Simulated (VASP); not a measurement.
Set up this calculation in VASP 6.6.1, as the native input.

```yaml
Task: electric field gradients
Functional: PBE
Potentials_or_basis: VASP PAW PBE potentials, release 64 (Y_sv, N)
Cutoff: 520 eV
k_mesh: 12 × 12 × 12
Occupations: fermi-dirac, width 0.08 eV
Spin: no spin polarisation
Dipole_correction: no
Further_INCAR_settings: ALGO = Normal; EDIFF = 1e-08; NBANDS = 15
```

The structure of YN (zincblende type) lies in POSCAR:

```
YN
1.0
    0.0000000000      2.6393259820      2.6393259820
    2.6393259820      0.0000000000      2.6393259820
    2.6393259820      2.6393259820      0.0000000000
Y N
1 1
Direct
    0.0000000000      0.0000000000      0.0000000000
    0.2500000000      0.2500000000      0.2500000000
```

These files were run (other wordings do the same):

INCAR

```
SYSTEM = YN
PREC = Accurate
ENCUT = 520
EDIFF = 1E-8
ISMEAR = -1
SIGMA = 0.08
LREAL = .FALSE.
LASPH = .TRUE.
NELM = 120
ALGO = Normal
ISIF = 2
LWAVE = .FALSE.
LCHARG = .FALSE.
GGA = PE
LEFG = .TRUE.
NBANDS = 15
GGA_COMPAT = .FALSE.
```

KPOINTS

```
Automatic mesh
0
G
  12 12 12
  0 0 0
```

Potentials or basis: VASP PAW PBE potentials, release 64 (Y_sv, N).

The run is started by

```sh
$ cat potpaw_PBE.64/Y_sv/POTCAR potpaw_PBE.64/N/POTCAR > POTCAR
$ mpirun -np 1 vasp_std > vasp.out
```

It gave:

```
Pressure               : -0.1 GPa
Band gap on the k mesh : 2.04 eV, indirect (least direct gap 2.21 eV)
```

Caveat: without QUAD_EFG the Cq values of the log hold for a quadrupole moment of 1 mb, not for the nuclei.

Wall time 32 s on 1 thread of Intel(R) Xeon(R) Platinum 8488C (Sapphire Rapids), on a shared host, peak memory 0.19 GiB.
